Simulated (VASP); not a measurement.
RaH2:

```xyz
3
Lattice="0.0000 3.2281 3.2281 3.2281 0.0000 3.2281 3.2281 3.2281 0.0000" Properties=species:S:1:pos:R:3 pbc="T T T"
Ra    0.0000    0.0000    0.0000
H     1.6141    1.6141    1.6141
H     4.8422    4.8422    4.8422
```

Base run:

- Program: VASP 6.6.1
- Functional: PBEsol
- Potentials or basis: VASP PAW PBE potentials, release 64 (Ra_sv, H)
- Cutoff: 500 eV
- k mesh: 9 × 9 × 9
- Occupations: gaussian, width 0.05 eV
- Spin: no spin polarisation

Its results: band gap on the k mesh 1.49 eV (least direct gap 1.73 eV); pressure -0.1 GPa.

The run is repeated on the same cell with these changes: k mesh from 9 × 9 × 9 to 6 × 6 × 6; occupations from gaussian, width 0.05 eV to fermi-dirac, width 0.005 eV. What comes out?

Band gap on the k mesh 1.34 eV (least direct gap 1.48 eV); pressure -0.1 GPa.

Caveats: the PAW data sets were made with another functional, which shifts forces and pressure a little; spin-orbit coupling is left out, which moves the levels of the heavy elements; an odd mesh through Γ misses points on the zone boundary, where band edges can lie (at least some runs).

Run times: of two timed runs behind this (PBEsol single point; inputs of 3 atoms), the shorter took 24 s of wall time and the longer 46 s, on one MPI rank of Intel Xeon Platinum 8488C (Sapphire Rapids). Launch command: `mpirun -np 1 vasp_std > vasp.out`. The hosts were shared, so the times are rough.
